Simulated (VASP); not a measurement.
# GaB (P4/mmm) in VASP: settings compared

Aim: see how the results for GaB move with the level of theory and the settings. Levels: PBE-based screened hybrid with 30 % exact exchange, r2SCAN50. Tasks: single point.

Program: VASP 6.6.1. These are calculated values, not measurements. Logs are shortened: lines on timing, memory, paths and dates and some standing lists are left out, and cuts for length are marked.

## 1. The cell of the first run

It takes space group P4/mmm (No. 123, tetragonal). Conventional cell: a = 2.718 Å, b = 2.718 Å, c = 3.236 Å, α = 90.00°, β = 90.00°, γ = 90.00°. Ga (site symmetry 4/mmm) has 8 B at 2.51 Å and 6 Ga at 2.72 to 3.24 Å within 3.3 Å. Within 3.3 Å of B (site symmetry 4/mmm) lie 8 Ga at 2.51 Å and 6 B at 2.72 to 3.24 Å.

## 2. Single point, PBE-based screened hybrid with 30 % exact exchange

The input, POSCAR:

```
GaB
1.0
    2.7182400000      0.0000000000      0.0000000000
    0.0000000000      2.7182400000      0.0000000000
    0.0000000000      0.0000000000      3.2362100000
Ga B
1 1
Direct
    0.5000000000      0.5000000000      0.5000000000
    0.0000000000      0.0000000000      0.0000000000
```

The input, INCAR.step1:

```
SYSTEM = GaB
ALGO = Normal ; EDIFF = 1E-5
ENCUT = 520 ; GGA = PE
ISIF = 2 ; ISMEAR = -1
LASPH = .TRUE. ; LCHARG = .FALSE.
LREAL = .FALSE. ; LWAVE = .TRUE.
NBANDS = 15 ; NELM = 80
PREC = Accurate ; SIGMA = 0.05
```

The input, INCAR.step2:

```
SYSTEM = GaB
AEXX = 0.3 ; ALGO = Normal
EDIFF = 1E-6 ; ENCUT = 520
GGA = PE ; HFSCREEN = 0.2
ISIF = 2 ; ISMEAR = -1
ISTART = 1 ; LASPH = .TRUE.
LCHARG = .FALSE. ; LHFCALC = .TRUE.
LREAL = .FALSE. ; LWAVE = .FALSE.
NBANDS = 15 ; NELM = 80
PREC = Accurate ; PRECFOCK = Normal
SIGMA = 0.05
```

The input, KPOINTS:

```
k-points
0
G
  5 5 4
  0 0 0
```

Potentials or basis: VASP PAW PBE potentials, release 64 (Ga_d, B).

Command:

```sh
> cat potpaw_PBE.64/Ga_d/POTCAR potpaw_PBE.64/B/POTCAR > POTCAR
> cp INCAR.step1 INCAR
> mpirun -np 1 vasp_std > vasp.out
> cp INCAR.step2 INCAR
> mpirun -np 1 vasp_std > vasp.out
```

OUTCAR:

```text
SYSTEM = GaB
   AEXX = 0.3
   EDIFF = 1E-6
   ENCUT = 520
   GGA = PE
   HFSCREEN = 0.2
   ISIF = 2
   ISMEAR = -1
   ISTART = 1
   LASPH = .TRUE.
   LHFCALC = .TRUE.
   LREAL = .FALSE.
   NELM = 80
   PREC = Accurate
   PRECFOCK = Normal

 ion  position               nearest neighbor table
   1  0.500  0.500  0.500-   2 2.51   2 2.51   2 2.51   2 2.51   2 2.51   2 2.51   2 2.51   2 2.51

   2  0.000  0.000  0.000-   1 2.51   1 2.51   1 2.51   1 2.51   1 2.51   1 2.51   1 2.51   1 2.51

  LATTYP: Found a simple tetragonal cell.
 ALAT       =     2.7182400000
 C/A-ratio  =     1.1905534463

  Lattice vectors:

 A1 = (   2.7182400000,   0.0000000000,   0.0000000000)
 A2 = (   0.0000000000,   2.7182400000,   0.0000000000)
 A3 = (   0.0000000000,   0.0000000000,   3.2362100000)

Analysis of symmetry for initial positions (statically):
=====================================================================
 Subroutine PRICEL returns:
 Original cell was already a primitive cell.

 Routine SETGRP: Setting up the symmetry group for a
 simple tetragonal supercell.

 Subroutine GETGRP returns: Found 16 space group operations
 (whereof 16 operations were pure point group operations)
 out of a pool of 16 trial point group operations.

The static configuration has the point symmetry D_4h.

Analysis of symmetry for dynamics (positions and initial velocities):
=====================================================================
 Subroutine PRICEL returns:
 Original cell was already a primitive cell.

 Routine SETGRP: Setting up the symmetry group for a
 simple tetragonal supercell.

 Subroutine GETGRP returns: Found 16 space group operations
 (whereof 16 operations were pure point group operations)
 out of a pool of 16 trial point group operations.

The dynamic configuration has the point symmetry D_4h.

 Subroutine INISYM returns: Found 16 space group operations
 (whereof 16 operations are pure point group operations),
 and found     1 'primitive' translations

----------------------------------------------------------------------------------------

                                     Primitive cell

  volume of cell :      23.9118

  direct lattice vectors                    reciprocal lattice vectors
     2.718240000  0.000000000  0.000000000     0.367885102  0.000000000  0.000000000
     0.000000000  2.718240000  0.000000000     0.000000000  0.367885102  0.000000000
     0.000000000  0.000000000  3.236210000     0.000000000  0.000000000  0.309003433

  length of vectors
     2.718240000  2.718240000  3.236210000     0.367885102  0.367885102  0.309003433

  position of ions in fractional coordinates (direct lattice)
     0.500000000  0.500000000  0.500000000
     0.000000000  0.000000000  0.000000000

  ion indices of the primitive-cell ions
   primitive index   ion index
                 1           1
                 2           2

----------------------------------------------------------------------------------------

 KPOINTS: k-points

Automatic generation of k-mesh.
 Grid dimensions read from file:
 generate k-points for:    5    5    4

 Generating k-lattice:

  Cartesian coordinates                     Fractional coordinates (reciprocal lattice)
     0.073577020  0.000000000  0.000000000     0.200000000  0.000000000  0.000000000
     0.000000000  0.073577020  0.000000000     0.000000000  0.200000000  0.000000000
     0.000000000  0.000000000  0.077250858     0.000000000  0.000000000  0.250000000

  Length of vectors
     0.073577020  0.073577020  0.077250858

  Shift w.r.t. Gamma in fractional coordinates (k-lattice)
     0.000000000  0.000000000  0.000000000

 Subroutine IBZKPT returns following result:
 ===========================================

 Found     18 irreducible k-points:

 Following reciprocal coordinates:
            Coordinates               Weight
  0.000000  0.000000  0.000000      1.000000
  0.200000  0.000000  0.000000      4.000000
  0.400000  0.000000  0.000000      4.000000
  0.200000  0.200000  0.000000      4.000000
  0.400000  0.200000  0.000000      8.000000
  0.400000  0.400000  0.000000      4.000000
[... 10 lines left out ...]
  0.400000  0.200000  0.500000      8.000000
  0.400000  0.400000  0.500000      4.000000
   k-points           NKPTS =     18   k-points in BZ     NKDIM =    100   number of bands    NBANDS=     15
   number of dos      NEDOS =    301   number of ions     NIONS =      2
   total plane-waves  NPLWV =   9600
   dimension x,y,z NGX =    20 NGY =   20 NGZ =   24
   dimension x,y,z NGXF=    40 NGYF=   40 NGZF=   48
   ions per type =               1   1
   NGX,Y,Z   is equivalent  to a cutoff of  12.23, 12.23, 12.33 a.u.
   NGXF,Y,Z  is equivalent  to a cutoff of  24.46, 24.46, 24.66 a.u.
 SYSTEM =  GaB
   PREC   = accura    normal or accurate (medium, high low for compatibility)
   ISTART =      1    job   : 0-new  1-cont  2-samecut
   ICHARG =      0    charge: 1-file 2-atom 10-const
   ISPIN  =      1    spin polarized calculation?
   LNONCOLLINEAR =      F non collinear calculations
   LSORBIT =      F    spin-orbit coupling
   LASPH  =      T    aspherical Exc in radial PAW
   ENCUT  =  520.0 eV  38.22 Ry    6.18 a.u.   5.05  5.05  6.02*2*pi/ulx,y,z
   NELM   =     80;   NELMIN=  2; NELMDL=  0     # of ELM steps
   EDIFF  = 0.1E-05   stopping-criterion for ELM
   LREAL  =      F    real-space projection
   EDIFFG = 0.1E-04   stopping-criterion for IOM
   NSW    =      0    number of steps for IOM
   IBRION =     -1    ionic relax: 0-MD 1-quasi-New 2-CG
   NFREE  =      0    steps in history (QN), initial steepest desc. (CG)
   ISIF   =      2    stress and relaxation
   ISYM   =      3    0-nonsym 1-usesym 2-fastsym
   POTIM  = 0.5000    time-step for ionic-motion
   TEBEG  =    0.0;   TEEND  =   0.0 temperature during run
   PSTRESS=    0.0 pullay stress
   NELECT =      16.0000    total number of electrons
   NUPDOWN=      -1.0000    fix difference up-down
   EMIN   =  10.00;   EMAX   =-10.00  energy-range for DOS
   EFERMI =   0.00;   METHOD = LEGACY
   ISMEAR =    -1;   SIGMA  =   0.05  broadening in eV -4-tet -1-fermi 0-gaus
   EFERMI_NEDOS =   21; number of points for ismear=-14 and -15
   IALGO  =     38    algorithm
   IMIX   =      1    mixing-type and parameters
     AMIX     =   0.40;   BMIX     =  1.00
     AMIX_MAG =   1.60;   BMIX_MAG =  1.00
  volume/ion in A,a.u.               =      11.96        80.68
  Fermi-wavevector in a.u.,A,eV,Ry     =   1.431894  2.705886 27.896285  2.050319
  Thomas-Fermi vector in A             =   2.551580
   LORBIT       =      0    0 simple, 1 ext, 2 COOP (PROOUT), +10 PAW based schemes
   GGA     = PE    functional components
   LHFCALC =     T    Hartree Fock is set to
   PRECFOCK=normal    Normal, Fast or Accurate (Low or Medium for compatibility)
   ENCUT4O =  -1.0   cutoff for four orbital integrals eV
   NKREDX  =     1    reduce k-point grid by
   NKREDY  =     1    reduce k-point grid by
   NKREDZ  =     1    reduce k-point grid by
   AEXX    =    0.3000 exact exchange contribution
   HFSCREEN=    0.2000 screening length (either q_TF or 0.3 A-1)
   HFSCREENC=   0.2000 screening length for correlation (either q_TF or 0.3 A-1)
   ENCUTFOCK=  -1.0 apply spherical cutoff to Coloumb kernel
   IVDW    =     0    specifies the selected vdW correction
   LEPSILON=     F    determine dielectric tensor
   LRPA    =     F    only Hartree local field effects (RPA)
 non-spin polarized calculation
  energy-cutoff  :      520.00
  volume of cell :       23.91
 maximum number of plane-waves:       654
  NGX = 16; NGY = 16; NGZ = 20

 number of electron      16.0000024 magnetization

 Free energy of the ion-electron system (eV)
  ---------------------------------------------------
  ext. energy  EPLUGINS =         0.00000000
  ---------------------------------------------------
  free energy    TOTEN  =        -8.31566366 eV

  energy without entropy =       -8.30854003  energy(sigma->0) =       -8.31210185

 E-fermi :   6.9332     XC(G=0):  -9.2758

 val. band max:        6.9235494716   @ k =   0.4000   0.4000   0.2500
 cond. band min:       7.4629328989   @ k =   0.2000   0.2000   0.2500
 fundamental gap:      0.5393834273
 Fermi energy:         6.9331685496

 k-point     1 :       0.0000    0.0000    0.0000
  band No.  band energies     occupation
      1     -11.9969      2.00000
      2     -11.8349      2.00000
      3     -11.5537      2.00000
      4     -11.5537      2.00000
      5     -11.4906      2.00000
      6      -8.5693      2.00000
      7       4.7353      2.00000
      8       9.2874      0.00000
      9      10.1979      0.00000
     10      10.1979      0.00000
     11      16.8699      0.00000
     12      17.0364      0.00000
     13      21.8361      0.00000
     14      23.0002      0.00000
     15      23.0002      0.00000

 k-point     2 :       0.2000    0.0000    0.0000
  band No.  band energies     occupation
      1     -11.9251      2.00000
      2     -11.7650      2.00000
      3     -11.6283      2.00000
      4     -11.5470      2.00000
      5     -11.5453      2.00000
      6      -7.6934      2.00000
      7       5.2873      2.00000
      8       5.7351      2.00000
      9      10.0146      0.00000
     10      10.9687      0.00000
     11      17.6221      0.00000
     12      18.6918      0.00000
     13      19.0024      0.00000
     14      22.3558      0.00000
     15      24.0765      0.00000

 k-point     3 :       0.4000    0.0000    0.0000
  band No.  band energies     occupation
      1     -11.8699      2.00000
      2     -11.7452      2.00000
      3     -11.6321      2.00000
      4     -11.6052      2.00000
      5     -11.5359      2.00000
      6      -5.0381      2.00000
      7      -0.5729      2.00000
      8       8.3298      0.00000
      9      11.9048      0.00000
     10      12.6913      0.00000
     11      14.3145      0.00000
     12      15.1076      0.00000
     13      19.7246      0.00000
     14      20.0071      0.00000
     15      23.3259      0.00000

 k-point     4 :       0.2000    0.2000    0.0000
  band No.  band energies     occupation
      1     -11.7988      2.00000
      2     -11.7409      2.00000
      3     -11.6269      2.00000
      4     -11.6215      2.00000
      5     -11.6067      2.00000
      6      -6.8062      2.00000
      7       5.7763      2.00000
      8       6.5704      1.99859
      9       6.6596      1.99162
     10      10.8171      0.00000
     11      17.4509      0.00000
     12      18.3476      0.00000
     13      18.7102      0.00000
     14      23.3608      0.00000
     15      24.2730      0.00000
[... 199 lines left out ...]
 k-point    16 :       0.2000    0.2000    0.5000
  band No.  band energies     occupation
      1     -11.7864      2.00000
      2     -11.7139      2.00000
      3     -11.6684      2.00000
      4     -11.6447      2.00000
      5     -11.5952      2.00000
      6      -2.9425      2.00000
      7      -2.7978      2.00000
      8       8.7141      0.00000
      9       9.0959      0.00000
     10      11.1391      0.00000
     11      11.6867      0.00000
     12      19.0141      0.00000
     13      20.7490      0.00000
     14      25.6521      0.00000
     15      27.3248      0.00000

 k-point    17 :       0.4000    0.2000    0.5000
  band No.  band energies     occupation
      1     -11.8481      2.00000
      2     -11.7220      2.00000
      3     -11.6871      2.00000
      4     -11.6584      2.00000
      5     -11.4700      2.00000
      6      -0.3937      2.00000
      7       0.0099      2.00000
      8       3.7024      2.00000
      9       5.0698      2.00000
     10      10.5162      0.00000
     11      13.8034      0.00000
     12      16.2508      0.00000
     13      18.0500      0.00000
     14      25.6927      0.00000
     15      27.6720      0.00000

 k-point    18 :       0.4000    0.4000    0.5000
  band No.  band energies     occupation
      1     -11.8692      2.00000
      2     -11.8056      2.00000
      3     -11.7906      2.00000
      4     -11.4755      2.00000
      5     -11.4189      2.00000
      6       1.9519      2.00000
      7       2.9224      2.00000
      8       5.6841      2.00000
      9       6.0971      2.00000
     10       7.6362      0.00000
     11       8.0071      0.00000
     12      11.2712      0.00000
     13      12.5455      0.00000
     14      26.5199      0.00000
     15      30.9843      0.00000

------------------------ aborting loop because EDIFF is reached ----------------------------------------

  FORCE on cell =-STRESS in cart. coord.  units (eV):
  Direction    XX          YY          ZZ          XY          YZ          ZX
  --------------------------------------------------------------------------------------
  -------------------------------------------------------------------------------------
  Total       -0.4811045     -0.4811045     -0.9422158      0.0000000      0.0000000      0.0000000
  in kB      -32.2357427    -32.2357427    -63.1318755      0.0000000      0.0000000      0.0000000
  external PRESSURE =     -42.5344536 kB  Pullay stress =       0.0000000 kB

 VOLUME and BASIS-vectors are now :
 -----------------------------------------------------------------------------
  energy-cutoff  :      520.00
  volume of cell :       23.91
      direct lattice vectors                 reciprocal lattice vectors
     2.718240000  0.000000000  0.000000000     0.367885102  0.000000000  0.000000000
     0.000000000  2.718240000  0.000000000     0.000000000  0.367885102  0.000000000
     0.000000000  0.000000000  3.236210000     0.000000000  0.000000000  0.309003433

 POSITION                                       TOTAL-FORCE (eV/Angst)
 -----------------------------------------------------------------------------------
      1.35912      1.35912      1.61810         0.000000      0.000000      0.000000
      0.00000      0.00000      0.00000         0.000000      0.000000      0.000000
 -----------------------------------------------------------------------------------
    total drift:                               -0.000001      0.000004      0.000000

  FREE ENERGIE OF THE ION-ELECTRON SYSTEM (eV)
  ---------------------------------------------------
  free  energy   TOTEN  =        -8.3156636645 eV

  energy  without entropy=       -8.3085400343  energy(sigma->0) =       -8.31210185
```

It took 8.7 min on 1 thread of Intel Xeon Platinum 8259CL at 2.50GHz (Skylake/Cascade Lake), shared host; peak memory 0.24 GiB.

What came out:

```yaml
Free_energy: -8.3157 eV
Pressure: -4.3 GPa
Band_gap_on_the_k_mesh: zero (bands 8 and 9 overlap by 8.08 eV)
```

Stress tensor (GPa, compression positive):
```
-3.22  0.00  0.00
 0.00 -3.22  0.00
 0.00  0.00 -6.31
```

Caveat: the k points lie up to 0.49 Å⁻¹ apart, too coarse for converged energies and pressures of a metal; the PAW data sets were made with another functional, which shifts forces and pressure a little.

[end of part 1 of 2]

The gap in the log of VASP goes by the Fermi energy; the results here count the filled bands.